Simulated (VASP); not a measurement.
Write the native input for VASP 6.6.1 that does the following.

* Task: single point
* Functional: PBE
* Dispersion: D3(BJ)
* Potentials or basis: VASP PAW PBE potentials, release 64 (C)
* Cutoff: 600 eV
* k mesh: 24 × 24 × 4
* Occupations: gaussian, width 0.15 eV
* Spin: no spin polarisation
* Dipole correction: no
* Further INCAR settings: ALGO = Normal; EDIFF = 1e-06; NBANDS = 16

The structure of C lies in POSCAR:

```
C
1.0
    2.5347482817      0.0000000000      0.0000000000
   -1.2673741408      2.1951564042      0.0000000000
    0.0000000000      0.0000000000     22.6287921550
C
4
Direct
    0.0000000000      0.0000000000      0.5711557753
    0.0000000000      0.0000000000      0.4288442247
    0.3333333333      0.6666666667      0.4288237756
    0.6666666667      0.3333333333      0.5711762244
```

This cell differs from its parent crystal: ratio of the length along z to the lengths across it x 0.92, volume and fractional coordinates fixed.

The input as run:

INCAR

```
SYSTEM = C
ALGO = Normal ; EDIFF = 1E-6
ENCUT = 600 ; GGA = PE
GGA_COMPAT = .False. ; ISIF = 2
ISMEAR = 0 ; IVDW = 12
LASPH = .True. ; LCHARG = .False.
LREAL = .False. ; LWAVE = .False.
NBANDS = 16 ; NELM = 120
PREC = Accurate ; SIGMA = 0.15
```

KPOINTS

```
k-points
0
Gamma
  24 24 4
  0 0 0
```

Potentials or basis: VASP PAW PBE potentials, release 64 (C).

The run is started by

```sh
$ cat potpaw_PBE.64/C/POTCAR > POTCAR
$ mpirun -np 1 vasp_std > vasp.out
```

Results of the run:

```
Largest force              : 0.051 eV/Å
Band gap on the k mesh     : zero (filled and empty bands touch)
Dispersion energy per atom : -0.120 eV
```

Caveat: there is no dipole correction, which matters where the two faces differ.

It took 9.5 min on 1 thread of Intel(R) Xeon(R) Platinum 8259CL CPU @ 2.50GHz (Skylake/Cascade Lake) (shared host), peak memory 0.57 GiB.
